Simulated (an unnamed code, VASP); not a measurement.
**InGa2N3 in VASP and in the unnamed code**

```xyz
6
Lattice="-1.6607 1.6607 7.1203 1.6607 -1.6607 7.1203 1.6607 1.6607 -7.1203" Properties=species:S:1:pos:R:3 pbc="T T T"
In    0.0000    0.0000    0.0000
Ga    0.0000    0.0000    9.5815
Ga    0.0000    0.0000    4.6591
N     1.6607    0.0000    3.5601
N     0.0000    1.6607    5.7456
N     0.0000    1.6607    1.3747
```

Alike in both runs: functional PBE; k mesh 16 × 16 × 16; occupations gaussian, width 0.02 eV; no spin polarisation.

The unnamed code relaxed the structure, and its values are those at the end. VASP's run is a single point on that final structure, the one shown.

```csv
,VASP,unnamed code
version,VASP 6.6.1,unnamed code
potentials or method,"VASP PAW PBE potentials, release 64 (In_d, Ga_d, N)","scalar-relativistic, plane waves, PAW"
plane-wave cutoff (eV),520,420
valence electrons in the cell,54,54
```

The unnamed code gave:

```
gap on the k mesh at the Fermi level (eV) : 0.54
least direct gap on the mesh (eV)         : 0.54
pressure (GPa)                            : 0.0
rms of the force components (eV/Å)        : 0.000
```

**Question.** Which values does VASP return?

**Answer.** gap on the k mesh at the Fermi level (eV): 0.54; least direct gap on the mesh (eV): 0.54; pressure (GPa): 0.2; rms of the force components (eV/Å): 0.003.

How long it took:

|  | VASP | unnamed code |
| --- | --- | --- |
| wall time | not given | 36 s |
| run on | 1 core | 4 threads |
| processor | virtual AMD Turin | Intel Xeon Platinum 8375C (Ice Lake) |
| launch command | `mpirun -np 1 vasp_std > vasp.out` | `dft run input.yaml --threads 4 --pin off --max-ram 8192MiB --backend cpu --events-out ev --progress --plain --runs-dir out` |

Each run was timed once on a host shared with other jobs, which can slow it. The unnamed code's time covers its whole relaxation, of 2 steps. The unnamed code was a development build. These times show the scale of the cost.
